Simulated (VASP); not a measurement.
# NaHgF3 (Pm-3m) in VASP: a series of runs

Runs on NaHgF3. Level: PBE. Tasks: single point, relaxation of cell and atoms.

Everything below comes from runs of VASP 6.6.1. Logs are shortened: lines on timing, memory, paths and dates and some standing lists are left out, and cuts for length are marked.

**1. The cell of the first run**

Symmetry: Pm-3m, No. 221, cubic system. The conventional cell has a = 4.561 Å, b = 4.561 Å, c = 4.561 Å, α = 90.00°, β = 90.00°, γ = 90.00°. Na (site symmetry m-3m) has 12 F at 3.23 Å and 8 Hg at 3.95 Å within 4.2 Å. Hg (site symmetry m-3m) has 6 F at 2.28 Å within 3.0 Å. F (site symmetry 4/mmm) has 2 Hg at 2.28 Å within 3.0 Å.

**2. Single point, PBE**

Input file INCAR:

```
SYSTEM = NaHgF3
PREC = Accurate ; ENCUT = 520
EDIFF = 1E-6 ; ISMEAR = 0
SIGMA = 0.01 ; LREAL = .FALSE.
LASPH = .TRUE. ; NELM = 100
ALGO = Normal ; ISIF = 2
LWAVE = .FALSE. ; LCHARG = .FALSE.
GGA = PE ; NBANDS = 28
```

Input file KPOINTS:

```
regular mesh
0
G
  8 8 8
  0 0 0
```

Input file POSCAR:

```
NaHgF3
1.0
    4.5611050471      0.0000000000      0.0000000000
    0.0000000000      4.5611050471      0.0000000000
    0.0000000000      0.0000000000      4.5611050471
Na Hg F
1 1 3
Direct
    0.0000000000      0.0000000000      0.0000000000
    0.5000000000      0.5000000000      0.5000000000
    0.0000000000      0.5000000000      0.5000000000
    0.5000000000      0.0000000000      0.5000000000
    0.5000000000      0.5000000000      0.0000000000
```

Potentials or basis: VASP PAW PBE potentials, release 64 (Na_pv, Hg, F).

Command:

```sh
> cat potpaw_PBE.64/Na_pv/POTCAR potpaw_PBE.64/Hg/POTCAR potpaw_PBE.64/F/POTCAR > POTCAR
> mpirun -np 1 vasp_std > vasp.out
```

OUTCAR:

```text
SYSTEM = NaHgF3
   PREC = Accurate
   ENCUT = 520
   EDIFF = 1E-6
   ISMEAR = 0
   LREAL = .FALSE.
   LASPH = .TRUE.
   NELM = 100
   ISIF = 2
   GGA = PE

 ion  position               nearest neighbor table
   1  0.000  0.000  0.000-
   2  0.500  0.500  0.500-   3 2.28   4 2.28   5 2.28   5 2.28   4 2.28   3 2.28
   3  0.000  0.500  0.500-   2 2.28   2 2.28
   4  0.500  0.000  0.500-   2 2.28   2 2.28
   5  0.500  0.500  0.000-   2 2.28   2 2.28

  LATTYP: Found a simple cubic cell.
 ALAT       =     4.5611050471

  Lattice vectors:

 A1 = (   4.5611050471,   0.0000000000,   0.0000000000)
 A2 = (   0.0000000000,   4.5611050471,   0.0000000000)
 A3 = (   0.0000000000,   0.0000000000,   4.5611050471)

Analysis of symmetry for initial positions (statically):
=====================================================================
 Subroutine PRICEL returns:
 Original cell was already a primitive cell.

 Routine SETGRP: Setting up the symmetry group for a
 simple cubic supercell.

 Subroutine GETGRP returns: Found 48 space group operations
 (whereof 48 operations were pure point group operations)
 out of a pool of 48 trial point group operations.

The static configuration has the point symmetry O_h .

Analysis of symmetry for dynamics (positions and initial velocities):
=====================================================================
 Subroutine PRICEL returns:
 Original cell was already a primitive cell.

 Routine SETGRP: Setting up the symmetry group for a
 simple cubic supercell.

 Subroutine GETGRP returns: Found 48 space group operations
 (whereof 48 operations were pure point group operations)
 out of a pool of 48 trial point group operations.

The dynamic configuration has the point symmetry O_h .

 Subroutine INISYM returns: Found 48 space group operations
 (whereof 48 operations are pure point group operations),
 and found     1 'primitive' translations

----------------------------------------------------------------------------------------

                                     Primitive cell

  volume of cell :      94.8878

  direct lattice vectors                    reciprocal lattice vectors
     4.561105047  0.000000000  0.000000000     0.219245115  0.000000000  0.000000000
     0.000000000  4.561105047  0.000000000     0.000000000  0.219245115  0.000000000
     0.000000000  0.000000000  4.561105047     0.000000000  0.000000000  0.219245115

  length of vectors
     4.561105047  4.561105047  4.561105047     0.219245115  0.219245115  0.219245115

  position of ions in fractional coordinates (direct lattice)
     0.000000000  0.000000000  0.000000000
     0.500000000  0.500000000  0.500000000
     0.000000000  0.500000000  0.500000000
     0.500000000  0.000000000  0.500000000
     0.500000000  0.500000000  0.000000000

  ion indices of the primitive-cell ions
   primitive index   ion index
                 1           1
                 2           2
                 3           3
                 4           4
                 5           5

----------------------------------------------------------------------------------------

 KPOINTS: regular mesh

Automatic generation of k-mesh.
 Grid dimensions read from file:
 generate k-points for:    8    8    8

 Generating k-lattice:

  Cartesian coordinates                     Fractional coordinates (reciprocal lattice)
     0.027405639  0.000000000  0.000000000     0.125000000  0.000000000  0.000000000
     0.000000000  0.027405639  0.000000000     0.000000000  0.125000000  0.000000000
     0.000000000  0.000000000  0.027405639     0.000000000  0.000000000  0.125000000

  Length of vectors
     0.027405639  0.027405639  0.027405639

  Shift w.r.t. Gamma in fractional coordinates (k-lattice)
     0.000000000  0.000000000  0.000000000

 Subroutine IBZKPT returns following result:
 ===========================================

 Found     35 irreducible k-points:

 Following reciprocal coordinates:
            Coordinates               Weight
  0.000000  0.000000  0.000000      1.000000
  0.125000  0.000000  0.000000      6.000000
  0.250000  0.000000  0.000000      6.000000
  0.375000  0.000000  0.000000      6.000000
  0.500000  0.000000  0.000000      3.000000
  0.125000  0.125000  0.000000     12.000000
[... 16 lines left out ...]
  0.375000  0.375000  0.125000     24.000000
  0.500000  0.375000  0.125000     24.000000
 [... further k-points ...]
   k-points           NKPTS =     35   k-points in BZ     NKDIM =     35   number of bands    NBANDS=     28
   number of dos      NEDOS =    301   number of ions     NIONS =      5
   total plane-waves  NPLWV =  46656
   dimension x,y,z NGX =    36 NGY =   36 NGZ =   36
   dimension x,y,z NGXF=    72 NGYF=   72 NGZF=   72
   ions per type =               1   1   3
   NGX,Y,Z   is equivalent  to a cutoff of  13.12, 13.12, 13.12 a.u.
   NGXF,Y,Z  is equivalent  to a cutoff of  26.24, 26.24, 26.24 a.u.
 SYSTEM =  NaHgF3
   PREC   = accura    normal or accurate (medium, high low for compatibility)
   ISTART =      0    job   : 0-new  1-cont  2-samecut
   ICHARG =      2    charge: 1-file 2-atom 10-const
   ISPIN  =      1    spin polarized calculation?
   LNONCOLLINEAR =      F non collinear calculations
   LSORBIT =      F    spin-orbit coupling
   LASPH  =      T    aspherical Exc in radial PAW
   ENCUT  =  520.0 eV  38.22 Ry    6.18 a.u.   8.48  8.48  8.48*2*pi/ulx,y,z
   NELM   =    100;   NELMIN=  2; NELMDL= -5     # of ELM steps
   EDIFF  = 0.1E-05   stopping-criterion for ELM
   LREAL  =      F    real-space projection
   EDIFFG = 0.1E-04   stopping-criterion for IOM
   NSW    =      0    number of steps for IOM
   IBRION =     -1    ionic relax: 0-MD 1-quasi-New 2-CG
   NFREE  =      0    steps in history (QN), initial steepest desc. (CG)
   ISIF   =      2    stress and relaxation
   ISYM   =      2    0-nonsym 1-usesym 2-fastsym
   POTIM  = 0.5000    time-step for ionic-motion
   TEBEG  =    0.0;   TEEND  =   0.0 temperature during run
   PSTRESS=    0.0 pullay stress
   NELECT =      40.0000    total number of electrons
   NUPDOWN=      -1.0000    fix difference up-down
   EMIN   =  10.00;   EMAX   =-10.00  energy-range for DOS
   EFERMI =   0.00;   METHOD = LEGACY
   ISMEAR =     0;   SIGMA  =   0.01  broadening in eV -4-tet -1-fermi 0-gaus
   EFERMI_NEDOS =   21; number of points for ismear=-14 and -15
   IALGO  =     38    algorithm
   IMIX   =      4    mixing-type and parameters
     AMIX     =   0.40;   BMIX     =  1.00
     AMIX_MAG =   1.60;   BMIX_MAG =  1.00
  volume/ion in A,a.u.               =      18.98       128.07
  Fermi-wavevector in a.u.,A,eV,Ry     =   1.227509  2.319656 20.500970  1.506779
  Thomas-Fermi vector in A             =   2.362470
   LORBIT       =      0    0 simple, 1 ext, 2 COOP (PROOUT), +10 PAW based schemes
   GGA     = PE    functional components
   LHFCALC =     F    Hartree Fock is set to
   AEXX    =    0.0000 exact exchange contribution
   IVDW    =     0    specifies the selected vdW correction
   LEPSILON=     F    determine dielectric tensor
   LRPA    =     F    only Hartree local field effects (RPA)
 non-spin polarized calculation
 Gauss-broadening in eV      SIGMA  =   0.01
  energy-cutoff  :      520.00
  volume of cell :       94.89
 maximum number of plane-waves:      2569
 NGX is ok and might be reduce to    36

 number of electron      40.0000034 magnetization

 Free energy of the ion-electron system (eV)
  ---------------------------------------------------
  ext. energy  EPLUGINS =         0.00000000
  ---------------------------------------------------
  free energy    TOTEN  =       -15.63636338 eV

  energy without entropy =      -15.63636338  energy(sigma->0) =      -15.63636338

 E-fermi :  -1.1377     XC(G=0):  -8.0375

 val. band max:       -1.1969097299   @ k =   0.5000   0.5000   0.5000
 cond. band min:      -0.8278193173   @ k =   0.0000   0.0000   0.0000
 fundamental gap:      0.3690904125
 Fermi energy:        -1.1377381680

 k-point     1 :       0.0000    0.0000    0.0000
  band No.  band energies     occupation
      1     -24.5671      2.00000
      2     -24.5671      2.00000
      3     -24.5671      2.00000
      4     -22.7069      2.00000
      5     -22.4693      2.00000
      6     -22.4693      2.00000
[... 20 lines left out ...]
     27       8.6920      0.00000
     28      12.6686      0.00000

 k-point     2 :       0.1250    0.0000    0.0000
  band No.  band energies     occupation
      1     -24.5676      2.00000
      2     -24.5671      2.00000
      3     -24.5671      2.00000
      4     -22.6955      2.00000
      5     -22.4692      2.00000
      6     -22.4691      2.00000
[... 20 lines left out ...]
     27       9.7166      0.00000
     28      11.7863      0.00000

 k-point     3 :       0.2500    0.0000    0.0000
  band No.  band energies     occupation
      1     -24.5687      2.00000
      2     -24.5670      2.00000
      3     -24.5670      2.00000
      4     -22.6667      2.00000
      5     -22.4689      2.00000
      6     -22.4686      2.00000
[... 20 lines left out ...]
     27      10.7757      0.00000
     28      10.7757      0.00000

 k-point     4 :       0.3750    0.0000    0.0000
  band No.  band energies     occupation
      1     -24.5699      2.00000
      2     -24.5670      2.00000
      3     -24.5670      2.00000
      4     -22.6373      2.00000
      5     -22.4695      2.00000
      6     -22.4681      2.00000
[... 578 lines left out ...]
     27      10.1508      0.00000
     28      10.6052      0.00000

 k-point    23 :       0.3750    0.3750    0.1250
  band No.  band energies     occupation
      1     -24.5690      2.00000
      2     -24.5688      2.00000
      3     -24.5671      2.00000
      4     -22.5581      2.00000
      5     -22.4670      2.00000
      6     -22.4667      2.00000
[... 20 lines left out ...]
     27      10.1076      0.00000
     28      10.2069      0.00000

 k-point    24 :       0.5000    0.3750    0.1250
  band No.  band energies     occupation
      1     -24.5693      2.00000
      2     -24.5688      2.00000
      3     -24.5670      2.00000
      4     -22.5462      2.00000
      5     -22.4667      2.00000
      6     -22.4666      2.00000
[... 20 lines left out ...]
     27      10.1341      0.00000
     28      10.1484      0.00000

 [... further k-points ...]

------------------------ aborting loop because EDIFF is reached ----------------------------------------

  FORCE on cell =-STRESS in cart. coord.  units (eV):
  Direction    XX          YY          ZZ          XY          YZ          ZX
  --------------------------------------------------------------------------------------
  -------------------------------------------------------------------------------------
  Total        0.1500484      0.1500484      0.1500484      0.0000000     -0.0000000     -0.0000000
  in kB        2.5335639      2.5335639      2.5335639      0.0000000     -0.0000000     -0.0000000
  external PRESSURE =       2.5335639 kB  Pullay stress =       0.0000000 kB

 VOLUME and BASIS-vectors are now :
 -----------------------------------------------------------------------------
  energy-cutoff  :      520.00
  volume of cell :       94.89
      direct lattice vectors                 reciprocal lattice vectors
     4.561105047  0.000000000  0.000000000     0.219245115  0.000000000  0.000000000
     0.000000000  4.561105047  0.000000000     0.000000000  0.219245115  0.000000000
     0.000000000  0.000000000  4.561105047     0.000000000  0.000000000  0.219245115

 POSITION                                       TOTAL-FORCE (eV/Angst)
 -----------------------------------------------------------------------------------
      0.00000      0.00000      0.00000         0.000000      0.000000      0.000000
      2.28055      2.28055      2.28055         0.000000      0.000000      0.000000
      0.00000      2.28055      2.28055         0.000000      0.000000      0.000000
      2.28055      0.00000      2.28055         0.000000      0.000000      0.000000
      2.28055      2.28055      0.00000         0.000000      0.000000      0.000000
 -----------------------------------------------------------------------------------
    total drift:                                0.000000      0.000000      0.000000

  FREE ENERGIE OF THE ION-ELECTRON SYSTEM (eV)
  ---------------------------------------------------
  free  energy   TOTEN  =       -15.6363633829 eV

  energy  without entropy=      -15.6363633829  energy(sigma->0) =      -15.63636338
```

Run time: 86 s. Hardware: 1 thread of Oxide Virtual Turin-like, shared host; peak memory 0.22 GiB.

What came out:

| Property | Result |
| --- | --- |
| Free energy | -15.6364 eV |
| Pressure | 0.3 GPa |
| Band gap on the k mesh | 0.37 eV (least direct gap 2.79 eV) |

Caveat: spin-orbit coupling is left out, which moves the levels of the heavy elements.

**3. Relaxation of cell and atoms, PBE**

Input file INCAR:

```
SYSTEM = NaHgF3
ALGO = Normal ; EDIFF = 1E-6
EDIFFG = -0.001 ; ENCUT = 600
GGA = PE ; IBRION = 2
ISIF = 3 ; ISMEAR = 0
LASPH = .TRUE. ; LCHARG = .FALSE.
LREAL = .FALSE. ; LWAVE = .FALSE.
NELM = 60 ; NSW = 80
PREC = Accurate ; SIGMA = 0.01
```

Input file KPOINTS:

```
k-points
0
G
  8 8 8
  0 0 0
```

Changes to POSCAR since step 2:

```diff
@@ -2,5 +2,5 @@
 1.0
-    4.5611050471      0.0000000000      0.0000000000
-    0.0000000000      4.5611050471      0.0000000000
-    0.0000000000      0.0000000000      4.5611050471
+    4.5614213430      0.0000000000      0.0000000000
+    0.0000000000      4.5614213430      0.0000000000
+    0.0000000000      0.0000000000      4.5614213430
 Na Hg F
```

Potentials or basis: VASP PAW PBE potentials, release 64 (Na_pv, Hg, F).

Command:

```sh
> cat potpaw_PBE.64/Na_pv/POTCAR potpaw_PBE.64/Hg/POTCAR potpaw_PBE.64/F/POTCAR > POTCAR
> mpirun -np 1 vasp_std > vasp.out
```

It took 88 s on 1 thread of Oxide Virtual Turin-like, shared host; peak memory 0.25 GiB.

It converged, with:

```yaml
Free_energy: -15.6421 eV
Relaxed_volume: 19.05 Å³/atom
Relaxed_cell: a = 4.567 Å, b = 4.567 Å, c = 4.567 Å, α = 90.00°, β = 90.00°, γ = 90.00°
Space_group_after_relaxing_to_0.1_Å: Pm-3m (No. 221)
Energy_gained_by_relaxing: 0.0 meV/atom
Ionic_steps: 3
Pressure_after_relaxing: 0.0 GPa
Band_gap_on_the_k_mesh: 0.38 eV (least direct gap 2.77 eV)
```

Step by step:
```tsv
step	energy change (eV)	largest force (eV/Å)	pressure (GPa)	volume (Å³)
1	0.0000	0.0000	0.21	94.91
2	-0.0002	0.0000	0.01	95.25
3	-0.0002	0.0000	0.01	95.27
```

Final structure:
```yaml
crystal:
  lattice:
    - [4.56729, 0.00000, 0.00000]
    - [0.00000, 4.56729, 0.00000]
    - [0.00000, 0.00000, 4.56729]
  atoms:
    - { symbol: Na, position: [0.00000, 0.00000, 0.00000] }
    - { symbol: Hg, position: [0.50000, 0.50000, 0.50000] }
    - { symbol: F, position: [0.00000, 0.50000, 0.50000] }
    - { symbol: F, position: [0.50000, 0.00000, 0.50000] }
    - { symbol: F, position: [0.50000, 0.50000, 0.00000] }
```

Levels at points of the mesh, in eV from the valence-band top:
```tsv
k point	band 17	band 18	band 19	band 20	band 21	band 22	band 23	band 24
(0.00, 0.00, 0.00)	-2.42	-2.39	-2.39	-2.39	0.38	5.01	9.59	9.59
(0.50, 0.00, 0.00)	-2.41	-2.06	-2.02	-2.02	2.99	4.67	7.83	10.50
(0.50, 0.50, 0.00)	-2.07	-2.02	-2.02	0.00	4.45	6.03	6.48	6.48
(0.50, 0.50, 0.50)	-2.06	-2.06	0.00	0.00	5.62	6.18	7.63	7.63
```

Caveat: spin-orbit coupling is left out, which moves the levels of the heavy elements. A k mesh can miss the band edges.
